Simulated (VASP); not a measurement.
# Er2O (P4_2/mmc) in VASP: a series of runs

Er2O is run at these levels: PBE; tasks: single point.

All numbers are computed with VASP 6.6.1; they aren't measurements. Logs are shortened: lines on timing, memory, paths and dates and some standing lists are left out, and cuts for length are marked.

**1. The cell of the first run**

It takes space group P4_2/mmc (No. 131, tetragonal). The conventional cell has a = 3.642 Å, b = 3.642 Å, c = 11.770 Å, α = 90.00°, β = 90.00°, γ = 90.00°. Er (site symmetry 2mm) has 2 O at 2.17 Å within 2.9 Å. O (site symmetry -4m2) has 4 Er at 2.17 Å within 2.9 Å.

The cell was generated, and may not be a known phase.

**2. Single point, PBE**

The input, INCAR:

```
ALGO = Normal
EDIFF = 1E-6
ENCUT = 600
GGA = PE
GGA_COMPAT = F
ISIF = 2
ISMEAR = 0
LASPH = T
LCHARG = F
LMAXMIX = 6
LREAL = F
LWAVE = F
NBANDS = 33
NELM = 200
PREC = Accurate
SIGMA = 0.1
```

The input, KPOINTS:

```
k-points
0
Gamma
  6 6 2
```

The input, POSCAR:

```
Er2O
1.0
    3.6415606230      0.0000000000      0.0000000000
    0.0000000000      3.6415606230      0.0000000000
    0.0000000000      0.0000000000     11.7701477212
Er O
4 2
Direct
    0.0000000000      0.5000000000      0.8506844096
    0.5000000000      0.0000000000      0.3506844096
    0.5000000000      0.0000000000      0.6493155904
    0.0000000000      0.5000000000      0.1493155904
    0.0000000000      0.0000000000      0.7500000000
    0.0000000000      0.0000000000      0.2500000000
```

Potentials or basis: VASP PAW PBE potentials, release 64 (Er_3, O), 4f in core.

Run with:

```console
cat potpaw_PBE.64/Er_3/POTCAR potpaw_PBE.64/O/POTCAR > POTCAR
mpirun -np 1 vasp_std > vasp.out
```

OUTCAR:

```text
EDIFF = 1E-6
   ENCUT = 600
   GGA = PE
   ISIF = 2
   ISMEAR = 0
   LASPH = T
   LREAL = F
   NELM = 200
   PREC = Accurate

 ion  position               nearest neighbor table
   1  0.000  0.500  0.851-   5 2.17   5 2.17   3 3.50   3 3.50   3 3.50   3 3.50   4 3.51
   2  0.500  0.000  0.351-   6 2.17   6 2.17   4 3.50   4 3.50   4 3.50   4 3.50   3 3.51
   3  0.500  0.000  0.649-   5 2.17   5 2.17   1 3.50   1 3.50   1 3.50   1 3.50   2 3.51
   4  0.000  0.500  0.149-   6 2.17   6 2.17   2 3.50   2 3.50   2 3.50   2 3.50   1 3.51
   5  0.000  0.000  0.750-   1 2.17   3 2.17   1 2.17   3 2.17
   6  0.000  0.000  0.250-   2 2.17   4 2.17   4 2.17   2 2.17

  LATTYP: Found a simple tetragonal cell.
 ALAT       =     3.6415606230
 C/A-ratio  =     3.2321712968

  Lattice vectors:

 A1 = (   3.6415606230,   0.0000000000,   0.0000000000)
 A2 = (   0.0000000000,   3.6415606230,   0.0000000000)
 A3 = (   0.0000000000,   0.0000000000,  11.7701477212)

Analysis of symmetry for initial positions (statically):
=====================================================================
 Subroutine PRICEL returns:
 Original cell was already a primitive cell.

 Routine SETGRP: Setting up the symmetry group for a
 simple tetragonal supercell.

 Subroutine GETGRP returns: Found 16 space group operations
 (whereof  8 operations were pure point group operations)
 out of a pool of 16 trial point group operations.

The static configuration has the point symmetry D_2h.
 The point group associated with its full space group is D_4h.

Analysis of symmetry for dynamics (positions and initial velocities):
=====================================================================
 Subroutine PRICEL returns:
 Original cell was already a primitive cell.

 Routine SETGRP: Setting up the symmetry group for a
 simple tetragonal supercell.

 Subroutine GETGRP returns: Found 16 space group operations
 (whereof  8 operations were pure point group operations)
 out of a pool of 16 trial point group operations.

The dynamic configuration has the point symmetry D_2h.
 The point group associated with its full space group is D_4h.

 Subroutine INISYM returns: Found 16 space group operations
 (whereof  8 operations are pure point group operations),
 and found     1 'primitive' translations

----------------------------------------------------------------------------------------

                                     Primitive cell

  volume of cell :     156.0835

  direct lattice vectors                    reciprocal lattice vectors
     3.641560623  0.000000000  0.000000000     0.274607539  0.000000000  0.000000000
     0.000000000  3.641560623  0.000000000     0.000000000  0.274607539  0.000000000
     0.000000000  0.000000000 11.770147721     0.000000000  0.000000000  0.084960701

  length of vectors
     3.641560623  3.641560623 11.770147721     0.274607539  0.274607539  0.084960701

  position of ions in fractional coordinates (direct lattice)
     0.000000000  0.500000000  0.850684410
     0.500000000  0.000000000  0.350684410
     0.500000000  0.000000000  0.649315590
     0.000000000  0.500000000  0.149315590
     0.000000000  0.000000000  0.750000000
     0.000000000  0.000000000  0.250000000

  ion indices of the primitive-cell ions
   primitive index   ion index
                 1           1
                 2           2
                 3           3
                 4           4
                 5           5
                 6           6

----------------------------------------------------------------------------------------

 KPOINTS: k-points

Automatic generation of k-mesh.
 Grid dimensions read from file:
 generate k-points for:    6    6    2

 Generating k-lattice:

  Cartesian coordinates                     Fractional coordinates (reciprocal lattice)
     0.045767923  0.000000000  0.000000000     0.166666667  0.000000000  0.000000000
     0.000000000  0.045767923  0.000000000     0.000000000  0.166666667  0.000000000
     0.000000000  0.000000000  0.042480350     0.000000000  0.000000000  0.500000000

  Length of vectors
     0.045767923  0.045767923  0.042480350

  Shift w.r.t. Gamma in fractional coordinates (k-lattice)
     0.000000000  0.000000000  0.000000000

 Subroutine IBZKPT returns following result:
 ===========================================

 Found     20 irreducible k-points:

 Following reciprocal coordinates:
            Coordinates               Weight
  0.000000  0.000000  0.000000      1.000000
  0.166667  0.000000  0.000000      4.000000
  0.333333  0.000000  0.000000      4.000000
  0.500000  0.000000  0.000000      2.000000
  0.166667  0.166667  0.000000      4.000000
  0.333333  0.166667  0.000000      8.000000
[... 12 lines left out ...]
  0.500000  0.333333  0.500000      4.000000
  0.500000  0.500000  0.500000      1.000000
   k-points           NKPTS =     20   k-points in BZ     NKDIM =     20   number of bands    NBANDS=     33
   number of dos      NEDOS =    301   number of ions     NIONS =      6
   total plane-waves  NPLWV =  86400
   dimension x,y,z NGX =    30 NGY =   30 NGZ =   96
   dimension x,y,z NGXF=    60 NGYF=   60 NGZF=  192
   ions per type =               4   2
   NGX,Y,Z   is equivalent  to a cutoff of  13.70, 13.70, 13.56 a.u.
   NGXF,Y,Z  is equivalent  to a cutoff of  27.39, 27.39, 27.12 a.u.
 SYSTEM =  unknown system
   PREC   = accura    normal or accurate (medium, high low for compatibility)
   ISTART =      0    job   : 0-new  1-cont  2-samecut
   ICHARG =      2    charge: 1-file 2-atom 10-const
   ISPIN  =      1    spin polarized calculation?
   LNONCOLLINEAR =      F non collinear calculations
   LSORBIT =      F    spin-orbit coupling
   LASPH  =      T    aspherical Exc in radial PAW
   ENCUT  =  600.0 eV  44.10 Ry    6.64 a.u.   7.27  7.27 23.51*2*pi/ulx,y,z
   NELM   =    200;   NELMIN=  2; NELMDL= -5     # of ELM steps
   EDIFF  = 0.1E-05   stopping-criterion for ELM
   LREAL  =      F    real-space projection
   EDIFFG = 0.1E-04   stopping-criterion for IOM
   NSW    =      0    number of steps for IOM
   IBRION =     -1    ionic relax: 0-MD 1-quasi-New 2-CG
   NFREE  =      0    steps in history (QN), initial steepest desc. (CG)
   ISIF   =      2    stress and relaxation
   ISYM   =      2    0-nonsym 1-usesym 2-fastsym
   POTIM  = 0.5000    time-step for ionic-motion
   TEBEG  =    0.0;   TEEND  =   0.0 temperature during run
   PSTRESS=    0.0 pullay stress
   NELECT =      48.0000    total number of electrons
   NUPDOWN=      -1.0000    fix difference up-down
   EMIN   =  10.00;   EMAX   =-10.00  energy-range for DOS
   EFERMI =   0.00;   METHOD = LEGACY
   ISMEAR =     0;   SIGMA  =   0.10  broadening in eV -4-tet -1-fermi 0-gaus
   EFERMI_NEDOS =   21; number of points for ismear=-14 and -15
   IALGO  =     38    algorithm
   IMIX   =      4    mixing-type and parameters
     AMIX     =   0.40;   BMIX     =  1.00
     AMIX_MAG =   1.60;   BMIX_MAG =  1.00
  volume/ion in A,a.u.               =      26.01       175.55
  Fermi-wavevector in a.u.,A,eV,Ry     =   1.105019  2.088182 16.613612  1.221066
  Thomas-Fermi vector in A             =   2.241500
   LORBIT       =      0    0 simple, 1 ext, 2 COOP (PROOUT), +10 PAW based schemes
   GGA     = PE    functional components
   LHFCALC =     F    Hartree Fock is set to
   AEXX    =    0.0000 exact exchange contribution
   IVDW    =     0    specifies the selected vdW correction
   LEPSILON=     F    determine dielectric tensor
   LRPA    =     F    only Hartree local field effects (RPA)
 non-spin polarized calculation
 Gauss-broadening in eV      SIGMA  =   0.10
  energy-cutoff  :      600.00
  volume of cell :      156.08
 maximum number of plane-waves:      5247
 NGX is ok and might be reduce to    30
   NGX = 15   NGY = 15   NGZ = 47

 number of electron      47.9999986 magnetization

 Free energy of the ion-electron system (eV)
  ---------------------------------------------------
  ext. energy  EPLUGINS =         0.00000000
  ---------------------------------------------------
  free energy    TOTEN  =       -38.31947861 eV

  energy without entropy =      -38.30004374  energy(sigma->0) =      -38.30976117

 E-fermi :   2.6784     XC(G=0):  -9.2558

 val. band max:        2.6568673837   @ k =   0.5000   0.1667   0.5000
 cond. band min:       2.7099223250   @ k =   0.5000   0.1667   0.0000
 fundamental gap:      0.0530549413
 Fermi energy:         2.6783841050

 k-point     1 :       0.0000    0.0000    0.0000
  band No.  band energies     occupation
      1     -23.0347      2.00000
      2     -22.9039      2.00000
      3     -22.4507      2.00000
      4     -22.4507      2.00000
      5     -22.4376      2.00000
      6     -22.4376      2.00000
[... 25 lines left out ...]
     32       6.5926      0.00000
     33       6.7230      0.00000

 k-point     2 :       0.1667    0.0000    0.0000
  band No.  band energies     occupation
      1     -23.0653      2.00000
      2     -22.9626      2.00000
      3     -22.5540      2.00000
      4     -22.4957      2.00000
      5     -22.4397      2.00000
      6     -22.4267      2.00000
[... 25 lines left out ...]
     32       5.8422      0.00000
     33       6.6702      0.00000

 k-point     3 :       0.3333    0.0000    0.0000
  band No.  band energies     occupation
      1     -23.1881      2.00000
      2     -23.1333      2.00000
      3     -22.6352      2.00000
      4     -22.5379      2.00000
      5     -22.4300      2.00000
      6     -22.4167      2.00000
[... 25 lines left out ...]
     32       5.6143      0.00000
     33       6.3100      0.00000

 k-point     4 :       0.5000    0.0000    0.0000
  band No.  band energies     occupation
      1     -23.2717      2.00000
      2     -23.2303      2.00000
      3     -22.6467      2.00000
      4     -22.5500      2.00000
      5     -22.4496      2.00000
      6     -22.4047      2.00000
[... 529 lines left out ...]
     32       4.9191      0.00000
     33       5.8000      0.00000

 k-point    19 :       0.5000    0.3333    0.5000
  band No.  band energies     occupation
      1     -23.3625      2.00000
      2     -23.3599      2.00000
      3     -22.5739      2.00000
      4     -22.5693      2.00000
      5     -22.5336      2.00000
      6     -22.4938      2.00000
[... 25 lines left out ...]
     32       4.9235      0.00000
     33       5.8724      0.00000

 k-point    20 :       0.5000    0.5000    0.5000
  band No.  band energies     occupation
      1     -23.4206      2.00000
      2     -23.4206      2.00000
      3     -22.5417      2.00000
      4     -22.5417      2.00000
      5     -22.5383      2.00000
      6     -22.5383      2.00000
[... 25 lines left out ...]
     32       4.3900      0.00000
     33       6.3571      0.00000

------------------------ aborting loop because EDIFF is reached ----------------------------------------

  FORCE on cell =-STRESS in cart. coord.  units (eV):
  Direction    XX          YY          ZZ          XY          YZ          ZX
  --------------------------------------------------------------------------------------
  -------------------------------------------------------------------------------------
  Total        1.2743874      1.2743874      0.9855082      0.0000000      0.0000000      0.0000000
  in kB       13.0814243     13.0814243     10.1161170      0.0000000      0.0000000      0.0000000
  external PRESSURE =      12.0929886 kB  Pullay stress =       0.0000000 kB

 VOLUME and BASIS-vectors are now :
 -----------------------------------------------------------------------------
  energy-cutoff  :      600.00
  volume of cell :      156.08
      direct lattice vectors                 reciprocal lattice vectors
     3.641560623  0.000000000  0.000000000     0.274607539  0.000000000  0.000000000
     0.000000000  3.641560623  0.000000000     0.000000000  0.274607539  0.000000000
     0.000000000  0.000000000 11.770147721     0.000000000  0.000000000  0.084960701

 POSITION                                       TOTAL-FORCE (eV/Angst)
 -----------------------------------------------------------------------------------
      0.00000      1.82078     10.01268         0.000000     -0.000000      0.192541
      1.82078      0.00000      4.12761        -0.000000      0.000000      0.192541
      1.82078      0.00000      7.64254        -0.000000      0.000000     -0.192541
      0.00000      1.82078      1.75747        -0.000000     -0.000000     -0.192541
      0.00000      0.00000      8.82761        -0.000000     -0.000000      0.000000
      0.00000      0.00000      2.94254        -0.000000     -0.000000      0.000000
 -----------------------------------------------------------------------------------
    total drift:                                0.000000      0.000000      0.000000

  FREE ENERGIE OF THE ION-ELECTRON SYSTEM (eV)
  ---------------------------------------------------
  free  energy   TOTEN  =       -38.3194786144 eV

  energy  without entropy=      -38.3000437351  energy(sigma->0) =      -38.30976117
```

Run time: 81 s. Hardware: 1 thread of AMD EPYC 9R45 (Zen 5), shared host; peak memory 0.29 GiB.

Results:

| Item | Value |
| --- | --- |
| Free energy | -38.3195 eV |
| Pressure | 1.2 GPa |
| Largest force | 0.193 eV/Å |
| Band gap on the k mesh | zero (bands 24 and 25 overlap by 0.69 eV) |

Forces in eV/Å, atoms in the order of the input:
```
Er   0.000  0.000  0.193
Er   0.000  0.000  0.193
Er   0.000  0.000 -0.193
Er   0.000  0.000 -0.193
O    0.000  0.000  0.000
O    0.000  0.000  0.000
```

Stress tensor (GPa, compression positive):
```
1.31 0.00 0.00
0.00 1.31 0.00
0.00 0.00 1.01
```

Caveat: spin-orbit coupling is left out, which moves the levels of the heavy elements; the 4f electrons are frozen in the core, so they carry no moment and show no levels; the run has no spin polarisation.

**3. Single point, PBE**

This run uses another cell than the first one, of 22.78 Å³/atom.

The input, INCAR:

```
SYSTEM = Er2O
ALGO = Normal
EDIFF = 1E-6
ENCUT = 600
GGA = PE
GGA_COMPAT = .False.
ISIF = 2
ISMEAR = 0
LASPH = .True.
LCHARG = .True.
LELF = .True.
LMAXMIX = 6
LREAL = .False.
LVHAR = .True.
LWAVE = .False.
NBANDS = 33
NELM = 200
PREC = Accurate
SIGMA = 0.1
```

The input, KPOINTS:

```
k-points
0
Gamma
  6 6 2
  0 0 0
```

The input, POSCAR:

```
Er2O
1.0
    3.3167559500      0.0000000000      0.0000000000
    0.0000000000      3.3167559500      0.0000000000
    0.0000000000      0.0000000000     12.4242301300
Er O
4 2
Direct
    0.0000000000      0.5000000000      0.8641184600
    0.5000000000      0.0000000000      0.3641184600
    0.5000000000      0.0000000000      0.6358815400
    0.0000000000      0.5000000000      0.1358815400
    0.0000000000      0.0000000000      0.7500000000
    0.0000000000      0.0000000000      0.2500000000
```

Potentials or basis: VASP PAW PBE potentials, release 64 (Er_3, O), 4f in core.

Run with:

```console
cat potpaw_PBE.64/Er_3/POTCAR potpaw_PBE.64/O/POTCAR > POTCAR
mpirun -np 1 vasp_std > vasp.out
```

OUTCAR:

```text
SYSTEM = Er2O
   EDIFF = 1E-6
   ENCUT = 600
   GGA = PE
   ISIF = 2
   ISMEAR = 0
   LASPH = .True.
   LREAL = .False.
   NELM = 200
   PREC = Accurate

 ion  position               nearest neighbor table
   1  0.000  0.500  0.864-   5 2.18   5 2.18   4 3.38   3 3.68   3 3.68   3 3.68   3 3.68
   2  0.500  0.000  0.364-   6 2.18   6 2.18   3 3.38   4 3.68   4 3.68   4 3.68   4 3.68
   3  0.500  0.000  0.636-   5 2.18   5 2.18   2 3.38   1 3.68   1 3.68   1 3.68   1 3.68
   4  0.000  0.500  0.136-   6 2.18   6 2.18   1 3.38   2 3.68   2 3.68   2 3.68   2 3.68
[... 925 lines left out ...]
  -------------------------------------------------------------------------------------
  Total        6.3281128      6.3281128     -1.3934608      0.0000000      0.0000000      0.0000000
  in kB       74.1802470     74.1802470    -16.3346123      0.0000000      0.0000000      0.0000000
  external PRESSURE =      44.0086272 kB  Pullay stress =       0.0000000 kB

 VOLUME and BASIS-vectors are now :
 -----------------------------------------------------------------------------
  energy-cutoff  :      600.00
  volume of cell :      136.68
      direct lattice vectors                 reciprocal lattice vectors
     3.316755950  0.000000000  0.000000000     0.301499421  0.000000000  0.000000000
     0.000000000  3.316755950  0.000000000     0.000000000  0.301499421  0.000000000
     0.000000000  0.000000000 12.424230130     0.000000000  0.000000000  0.080487885

 POSITION                                       TOTAL-FORCE (eV/Angst)
 -----------------------------------------------------------------------------------
      0.00000      1.65838     10.73601        -0.000000      0.000000     -0.542982
      1.65838      0.00000      4.52389         0.000000      0.000000     -0.542982
      1.65838      0.00000      7.90034         0.000000     -0.000000      0.542982
      0.00000      1.65838      1.68822         0.000000      0.000000      0.542982
      0.00000      0.00000      9.31817        -0.000000      0.000000      0.000000
      0.00000      0.00000      3.10606         0.000000      0.000000      0.000000
 -----------------------------------------------------------------------------------
    total drift:                                0.000000      0.000000      0.000000

  FREE ENERGIE OF THE ION-ELECTRON SYSTEM (eV)
  ---------------------------------------------------
  free  energy   TOTEN  =       -37.4932457251 eV

  energy  without entropy=      -37.4783069496  energy(sigma->0) =      -37.48577634
```

stdout:

```text
POSCAR found type information on POSCAR ErO
 POSCAR found :  2 types and       6 ions
 scaLAPACK will be used
 LDA part: xc-table for (Slater+PW92), standard interpolation
 POSCAR, INCAR and KPOINTS ok, starting setup
 FFT: planning ... GRIDC
 FFT: planning ... GRID_SOFT
 FFT: planning ... GRID
 WAVECAR not read
 entering main loop
```

Run time: 84 s. Hardware: 1 thread of AMD EPYC 9R45 (Zen 5), shared host; peak memory 0.27 GiB.

What came out:

- Free energy: -37.4932 eV
- Pressure: 4.4 GPa
- Largest force: 0.543 eV/Å
- Band gap on the k mesh: zero (bands 24 and 25 overlap by 0.97 eV)

Forces on the atoms (eV/Å):
```
Er   0.000  0.000 -0.543
Er   0.000  0.000 -0.543
Er   0.000  0.000  0.543
Er   0.000  0.000  0.543
O    0.000  0.000  0.000
O    0.000  0.000  0.000
```

Levels at points of the mesh, in eV from the Fermi level:
```tsv
k point	band 20	band 21	band 22	band 23	band 24	band 25	band 26	band 27	band 28	band 29
(0.00, 0.00, 0.00)	-5.61	-4.15	-2.95	-2.68	-1.34	-0.67	-0.63	0.18	0.29	2.42
(0.50, 0.00, 0.00)	-5.59	-1.44	-1.12	-1.01	-0.70	-0.29	1.17	1.69	2.13	2.52
(0.50, 0.50, 0.00)	-5.53	-0.93	-0.54	-0.54	-0.14	0.28	0.28	0.80	0.82	0.94
(0.00, 0.00, 0.50)	-5.61	-3.77	-3.77	-1.79	-1.79	-0.56	-0.56	0.10	0.10	2.79
(0.50, 0.00, 0.50)	-5.59	-1.37	-1.20	-1.12	-0.53	-0.30	1.09	1.63	2.18	2.46
(0.50, 0.50, 0.50)	-5.56	-0.65	-0.65	-0.50	-0.50	0.24	0.24	0.88	0.88	1.76
```

Caveat: the stress differs along the axes, from -2 to 7 GPa; spin-orbit coupling is left out, which moves the levels of the heavy elements; the 4f electrons are frozen in the core, so they carry no moment and show no levels; the run has no spin polarisation.

The gap in the log of VASP goes by the Fermi energy; the results here count the filled bands.